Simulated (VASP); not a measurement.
# ReBi2 (Pnnm) in VASP: relaxation of cell and atoms with PBE

Aim: the relaxation of cell and atoms of ReBi2 with PBE.

All numbers are computed with VASP 6.6.1; they aren't measurements. Logs are shortened: lines on timing, memory, paths and dates and some standing lists are left out, and cuts for length are marked.

**1. The cell of the first run**

The structure is orthorhombic, space group Pnnm (No. 58). Conventional cell: a = 6.362 Å, b = 7.085 Å, c = 3.414 Å, α = 90.00°, β = 90.00°, γ = 90.00°. Re (site symmetry 2/m) has 6 Bi at 2.79 Å and 2 Re at 3.41 Å within 3.7 Å. Within 3.7 Å of Bi (site symmetry m) lie 3 Re at 2.79 Å and 3 Bi at 3.25 to 3.41 Å.

**2. Relaxation of cell and atoms, PBE**

The input, INCAR:

```
SYSTEM = ReBi2
  PREC = Accurate
  ENCUT = 600
  EDIFF = 1E-6
  ISMEAR = 0
  SIGMA = 0.1
  LREAL = .FALSE.
  LASPH = .TRUE.
  NELM = 80
  ALGO = Fast
  ISIF = 3
  LWAVE = .FALSE.
  LCHARG = .FALSE.
  GGA = PE
  IBRION = 2
  NSW = 90
  EDIFFG = -0.04
```

The input, KPOINTS:

```
Automatic mesh
0
G
  4 4 6
  0 0 0
```

The input, POSCAR:

```
ReBi2
1.0
    6.3620754614      0.0000000000      0.0000000000
    0.0000000000      7.0854267259      0.0000000000
    0.0000000000      0.0000000000      3.4135278237
Re Bi
2 4
Direct
    0.0000000000      0.0000000000      0.0000000000
    0.5000000000      0.5000000000      0.5000000000
    0.1949475869      0.3520821914      0.0000000000
    0.8050524131      0.6479178086      0.0000000000
    0.6949475869      0.1479178086      0.5000000000
    0.3050524131      0.8520821914      0.5000000000
```

Potentials or basis: VASP PAW PBE potentials, release 64 (Re, Bi_d).

Launch:

```bash
> cat potpaw_PBE.64/Re/POTCAR potpaw_PBE.64/Bi_d/POTCAR > POTCAR
> mpirun -np 1 vasp_std > vasp.out
```

OUTCAR:

```text
SYSTEM = ReBi2
   PREC = Accurate
   ENCUT = 600
   EDIFF = 1E-6
   ISMEAR = 0
   LREAL = .FALSE.
   LASPH = .TRUE.
   NELM = 80
   ISIF = 3
   GGA = PE
   IBRION = 2
   NSW = 90
   EDIFFG = -0.04

 ion  position               nearest neighbor table
   1  0.000  0.000  0.000-   3 2.79   4 2.79   5 2.79   6 2.79   5 2.79   6 2.79
   2  0.500  0.500  0.500-   5 2.79   6 2.79   3 2.79   4 2.79   3 2.79   4 2.79
   3  0.195  0.352  0.000-   1 2.79   2 2.79   2 2.79   4 3.25   5 3.89   5 3.89   5 3.89   5 3.89

   4  0.805  0.648  0.000-   1 2.79   2 2.79   2 2.79   3 3.25   6 3.89   6 3.89   6 3.89   6 3.89

   5  0.695  0.148  0.500-   2 2.79   1 2.79   1 2.79   6 3.25   3 3.89   3 3.89   3 3.89   3 3.89

   6  0.305  0.852  0.500-   2 2.79   1 2.79   1 2.79   5 3.25   4 3.89   4 3.89   4 3.89   4 3.89

  LATTYP: Found a simple orthorhombic cell.
 ALAT       =     3.4135278237
 B/A-ratio  =     1.8637830977
 C/A-ratio  =     2.0756903391

  Lattice vectors:

 A1 = (   0.0000000000,   0.0000000000,   3.4135278237)
 A2 = (   6.3620754614,   0.0000000000,   0.0000000000)
 A3 = (   0.0000000000,   7.0854267259,   0.0000000000)

Analysis of symmetry for initial positions (statically):
=====================================================================
 Subroutine PRICEL returns:
 Original cell was already a primitive cell.

 Routine SETGRP: Setting up the symmetry group for a
 simple orthorhombic supercell.

 Subroutine GETGRP returns: Found  8 space group operations
 (whereof  4 operations were pure point group operations)
 out of a pool of  8 trial point group operations.

The static configuration has the point symmetry C_2h.
 The point group associated with its full space group is D_2h.

Analysis of symmetry for dynamics (positions and initial velocities):
=====================================================================
 Subroutine PRICEL returns:
 Original cell was already a primitive cell.

 Routine SETGRP: Setting up the symmetry group for a
 simple orthorhombic supercell.

 Subroutine GETGRP returns: Found  8 space group operations
 (whereof  4 operations were pure point group operations)
 out of a pool of  8 trial point group operations.

The dynamic configuration has the point symmetry C_2h.
 The point group associated with its full space group is D_2h.

 Subroutine INISYM returns: Found  8 space group operations
 (whereof  4 operations are pure point group operations),
 and found     1 'primitive' translations

----------------------------------------------------------------------------------------

                                     Primitive cell

  volume of cell :     153.8751

  direct lattice vectors                    reciprocal lattice vectors
     6.362075461  0.000000000  0.000000000     0.157181411  0.000000000  0.000000000
     0.000000000  7.085426726  0.000000000     0.000000000  0.141134760  0.000000000
     0.000000000  0.000000000  3.413527824     0.000000000  0.000000000  0.292952058

  length of vectors
     6.362075461  7.085426726  3.413527824     0.157181411  0.141134760  0.292952058

  position of ions in fractional coordinates (direct lattice)
     0.000000000  0.000000000  0.000000000
     0.500000000  0.500000000  0.500000000
     0.194947587  0.352082191  0.000000000
     0.805052413  0.647917809  0.000000000
     0.694947587  0.147917809  0.500000000
     0.305052413  0.852082191  0.500000000

  ion indices of the primitive-cell ions
   primitive index   ion index
                 1           1
                 2           2
                 3           3
                 4           4
                 5           5
                 6           6

----------------------------------------------------------------------------------------

 KPOINTS: Automatic mesh

Automatic generation of k-mesh.
 Grid dimensions read from file:
 generate k-points for:    4    4    6

 Generating k-lattice:

  Cartesian coordinates                     Fractional coordinates (reciprocal lattice)
     0.039295353  0.000000000  0.000000000     0.250000000  0.000000000  0.000000000
     0.000000000  0.035283690  0.000000000     0.000000000  0.250000000  0.000000000
     0.000000000  0.000000000  0.048825343     0.000000000  0.000000000  0.166666667

  Length of vectors
     0.039295353  0.035283690  0.048825343

  Shift w.r.t. Gamma in fractional coordinates (k-lattice)
     0.000000000  0.000000000  0.000000000

 Subroutine IBZKPT returns following result:
 ===========================================

 Found     36 irreducible k-points:

 Following reciprocal coordinates:
            Coordinates               Weight
  0.000000  0.000000  0.000000      1.000000
  0.250000  0.000000  0.000000      2.000000
  0.500000  0.000000  0.000000      1.000000
  0.000000  0.250000  0.000000      2.000000
  0.250000  0.250000  0.000000      4.000000
  0.500000  0.250000  0.000000      2.000000
[... 16 lines left out ...]
  0.250000  0.250000  0.333333      8.000000
  0.500000  0.250000  0.333333      4.000000
 [... further k-points ...]
   k-points           NKPTS =     36   k-points in BZ     NKDIM =     36   number of bands    NBANDS=     44
   number of dos      NEDOS =    301   number of ions     NIONS =      6
   total plane-waves  NPLWV =  90720
   dimension x,y,z NGX =    54 NGY =   60 NGZ =   28
   dimension x,y,z NGXF=   108 NGYF=  120 NGZF=   56
   ions per type =               2   4
   NGX,Y,Z   is equivalent  to a cutoff of  14.11, 14.08, 13.64 a.u.
   NGXF,Y,Z  is equivalent  to a cutoff of  28.22, 28.16, 27.27 a.u.
 SYSTEM =  ReBi2
   PREC   = accura    normal or accurate (medium, high low for compatibility)
   ISTART =      0    job   : 0-new  1-cont  2-samecut
   ICHARG =      2    charge: 1-file 2-atom 10-const
   ISPIN  =      1    spin polarized calculation?
   LNONCOLLINEAR =      F non collinear calculations
   LSORBIT =      F    spin-orbit coupling
   LASPH  =      T    aspherical Exc in radial PAW
   ENCUT  =  600.0 eV  44.10 Ry    6.64 a.u.  12.71 14.15  6.82*2*pi/ulx,y,z
   NELM   =     80;   NELMIN=  2; NELMDL= -5     # of ELM steps
   EDIFF  = 0.1E-05   stopping-criterion for ELM
   LREAL  =      F    real-space projection
   EDIFFG = -.4E-01   stopping-criterion for IOM
   NSW    =     90    number of steps for IOM
   IBRION =      2    ionic relax: 0-MD 1-quasi-New 2-CG
   NFREE  =      1    steps in history (QN), initial steepest desc. (CG)
   ISIF   =      3    stress and relaxation
   ISYM   =      2    0-nonsym 1-usesym 2-fastsym
   POTIM  = 0.5000    time-step for ionic-motion
   TEBEG  =    0.0;   TEEND  =   0.0 temperature during run
   PSTRESS=    0.0 pullay stress
   NELECT =      74.0000    total number of electrons
   NUPDOWN=      -1.0000    fix difference up-down
   EMIN   =  10.00;   EMAX   =-10.00  energy-range for DOS
   EFERMI =   0.00;   METHOD = LEGACY
   ISMEAR =     0;   SIGMA  =   0.10  broadening in eV -4-tet -1-fermi 0-gaus
   EFERMI_NEDOS =   21; number of points for ismear=-14 and -15
   IALGO  =     68    algorithm
   IMIX   =      4    mixing-type and parameters
     AMIX     =   0.40;   BMIX     =  1.00
     AMIX_MAG =   1.60;   BMIX_MAG =  1.00
  volume/ion in A,a.u.               =      25.65       173.07
  Fermi-wavevector in a.u.,A,eV,Ry     =   1.282614  2.423789 22.382927  1.645099
  Thomas-Fermi vector in A             =   2.414915
   LORBIT       =      0    0 simple, 1 ext, 2 COOP (PROOUT), +10 PAW based schemes
   GGA     = PE    functional components
   LHFCALC =     F    Hartree Fock is set to
   AEXX    =    0.0000 exact exchange contribution
   IVDW    =     0    specifies the selected vdW correction
   LEPSILON=     F    determine dielectric tensor
   LRPA    =     F    only Hartree local field effects (RPA)
 conjugate gradient relaxation of ions
 non-spin polarized calculation
 RMM-DIIS sequential band-by-band and
 Gauss-broadening in eV      SIGMA  =   0.10
  energy-cutoff  :      600.00
  volume of cell :      153.88
 maximum number of plane-waves:      5160
 NGX is ok and might be reduce to    54

--------------------------------------- Ionic step        1  -------------------------------------------

 number of electron      73.9999993 magnetization

 Free energy of the ion-electron system (eV)
  ---------------------------------------------------
  ext. energy  EPLUGINS =         0.00000000
  ---------------------------------------------------
  free energy    TOTEN  =       -36.54648914 eV

  energy without entropy =      -36.49074655  energy(sigma->0) =      -36.51861784

------------------------ aborting loop because EDIFF is reached ----------------------------------------

  FORCE on cell =-STRESS in cart. coord.  units (eV):
  Direction    XX          YY          ZZ          XY          YZ          ZX
  --------------------------------------------------------------------------------------
  -------------------------------------------------------------------------------------
  Total       -0.2419198      0.2162622     -0.7190408      0.0000000      0.0000000      0.0000000
  in kB       -2.5189162      2.2517645     -7.4867938      0.0000000      0.0000000      0.0000000
  external PRESSURE =      -2.5846485 kB  Pullay stress =       0.0000000 kB

 VOLUME and BASIS-vectors are now :
 -----------------------------------------------------------------------------
  energy-cutoff  :      600.00
  volume of cell :      153.88
      direct lattice vectors                 reciprocal lattice vectors
     6.362075461  0.000000000  0.000000000     0.157181411  0.000000000  0.000000000
     0.000000000  7.085426726  0.000000000     0.000000000  0.141134760  0.000000000
     0.000000000  0.000000000  3.413527824     0.000000000  0.000000000  0.292952058
[... 81 lines left out ...]
 POSITION                                       TOTAL-FORCE (eV/Angst)
 -----------------------------------------------------------------------------------
      0.00000      0.00000      0.00000        -0.000000     -0.000000      0.000000
      3.17683      3.54690      1.70006         0.000000     -0.000000      0.000000
      1.24009      2.49802      0.00000        -0.019304     -0.008991      0.000000
      5.11358      4.59578      0.00000         0.019304      0.008991     -0.000000
      4.41692      1.04888      1.70006        -0.019304      0.008991      0.000000
      1.93674      6.04492      1.70006         0.019304     -0.008991     -0.000000
 -----------------------------------------------------------------------------------
    total drift:                                0.000000     -0.000000      0.000000

  FREE ENERGIE OF THE ION-ELECTRON SYSTEM (eV)
  ---------------------------------------------------
  free  energy   TOTEN  =       -36.5483011034 eV

  energy  without entropy=      -36.4923347891  energy(sigma->0) =      -36.52031795

--------------------------------------- Ionic step        4  -------------------------------------------

 number of electron      73.9999998 magnetization

 Free energy of the ion-electron system (eV)
  ---------------------------------------------------
  ext. energy  EPLUGINS =         0.00000000
  ---------------------------------------------------
  free energy    TOTEN  =       -36.54902053 eV

  energy without entropy =      -36.49269605  energy(sigma->0) =      -36.52085829

 E-fermi :   7.4518     XC(G=0): -10.9184

 val. band max:        7.4468074352   @ k =   0.5000   0.5000   0.3333
 cond. band min:       7.4534716215   @ k =   0.2500   0.0000   0.0000
 fundamental gap:      0.0066641863
 Fermi energy:         7.4517995658

 k-point     1 :       0.0000    0.0000    0.0000
  band No.  band energies     occupation
      1     -15.1803      2.00000
      2     -15.1683      2.00000
      3     -15.0921      2.00000
      4     -15.0862      2.00000
      5     -15.0352      2.00000
      6     -15.0134      2.00000
[... 1117 lines left out ...]
     43      10.3063      0.00000
     44      10.3098      0.00000

 [... further k-points ...]

------------------------ aborting loop because EDIFF is reached ----------------------------------------

  FORCE on cell =-STRESS in cart. coord.  units (eV):
  Direction    XX          YY          ZZ          XY          YZ          ZX
  --------------------------------------------------------------------------------------
  -------------------------------------------------------------------------------------
  Total        0.0282311     -0.1978399     -0.1092164      0.0000000      0.0000000      0.0000000
  in kB        0.2944041     -2.0631496     -1.1389499      0.0000000      0.0000000      0.0000000
  external PRESSURE =      -0.9692318 kB  Pullay stress =       0.0000000 kB

 VOLUME and BASIS-vectors are now :
 -----------------------------------------------------------------------------
  energy-cutoff  :      600.00
  volume of cell :      153.64
      direct lattice vectors                 reciprocal lattice vectors
     6.366095926  0.000000000  0.000000000     0.157082144 -0.000000000  0.000000000
     0.000000000  7.113377887  0.000000000    -0.000000000  0.140580188  0.000000000
     0.000000000  0.000000000  3.392694182     0.000000000  0.000000000  0.294750999

 POSITION                                       TOTAL-FORCE (eV/Angst)
 -----------------------------------------------------------------------------------
      6.36610      7.11338      0.00000         0.000000      0.000000      0.000000
      3.18305      3.55669      1.69635        -0.000000      0.000000      0.000000
      1.24227      2.50469      0.00000        -0.033861     -0.008525      0.000000
      5.12383      4.60869      3.39269         0.033861      0.008525     -0.000000
      4.42531      1.05200      1.69635        -0.033861      0.008525      0.000000
      1.94078      6.06138      1.69635         0.033861     -0.008525      0.000000
 -----------------------------------------------------------------------------------
    total drift:                               -0.000000     -0.000000      0.000000

  FREE ENERGIE OF THE ION-ELECTRON SYSTEM (eV)
  ---------------------------------------------------
  free  energy   TOTEN  =       -36.5490205344 eV

  energy  without entropy=      -36.4926960544  energy(sigma->0) =      -36.52085829

 reached required accuracy - stopping structural energy minimisation
```

Wall time 15 min (1 thread of Intel Xeon 6975P-C (Granite Rapids), shared host); peak memory 0.47 GiB.

Results:

```
Free energy                           : -36.5490 eV
Relaxed volume                        : 25.61 Å³/atom
Relaxed cell                          : a = 6.366 Å, b = 7.113 Å, c = 3.393 Å, α = 90.00°, β = 90.00°, γ = 90.00°
Space group after relaxing (to 0.1 Å) : Pnnm (No. 58)
Energy gained by relaxing             : 0.4 meV/atom
Ionic steps                           : 4
Pressure after relaxing               : -0.1 GPa
Largest force after relaxing          : 0.035 eV/Å
Band gap on the k mesh                : zero (bands 37 and 38 overlap by 0.75 eV)
```

Forces in eV/Å, atoms in the order of the input:
```
Re   0.000  0.000  0.000
Re   0.000  0.000  0.000
Bi  -0.034 -0.009  0.000
Bi   0.034  0.009  0.000
Bi  -0.034  0.009  0.000
Bi   0.034 -0.009  0.000
```

Step by step:
| step | energy change (eV) | largest force (eV/Å) | pressure (GPa) | volume (Å³) |
| --- | --- | --- | --- | --- |
| 1 | 0.0000 | 0.0464 | -0.26 | 153.88 |
| 2 | -0.0014 | 0.0572 | 0.40 | 152.95 |
| 3 | -0.0018 | 0.0213 | 0.20 | 153.25 |
| 4 | -0.0025 | 0.0349 | -0.10 | 153.64 |

Final structure:
```
Re Bi
1.0
     6.36610    0.00000    0.00000
     0.00000    7.11338    0.00000
     0.00000    0.00000    3.39269
Re Bi
2 4
Direct
  0.00000 0.00000 0.00000
  0.50000 0.50000 0.50000
  0.19514 0.35211 0.00000
  0.80486 0.64789 0.00000
  0.69514 0.14789 0.50000
  0.30486 0.85211 0.50000
```

Levels at points of the mesh, in eV from the Fermi level:
| k point | band 35 | band 36 | band 37 | band 38 | band 39 | band 40 |
| --- | --- | --- | --- | --- | --- | --- |
| (0.00, 0.00, 0.00) | -0.46 | 0.09 | 0.12 | 0.21 | 2.05 | 2.16 |
| (0.50, 0.00, 0.00) | -0.41 | -0.41 | -0.07 | -0.07 | 2.31 | 2.31 |
| (0.00, 0.50, 0.00) | -0.10 | -0.10 | 0.08 | 0.08 | 1.79 | 1.79 |
| (0.50, 0.50, 0.00) | -0.91 | -0.91 | 0.11 | 0.11 | 1.20 | 1.20 |
| (0.00, 0.00, 0.50) | -1.05 | -1.05 | -0.02 | -0.02 | 1.58 | 1.58 |
| (0.50, 0.00, 0.50) | -0.98 | -0.98 | -0.10 | -0.10 | 1.75 | 1.75 |
| (0.00, 0.50, 0.50) | -1.03 | -1.03 | -0.44 | -0.44 | 0.99 | 0.99 |
| (0.50, 0.50, 0.50) | -1.07 | -1.07 | 0.31 | 0.31 | 1.30 | 1.30 |

Caveat: spin-orbit coupling is left out, which moves the levels of the heavy elements.
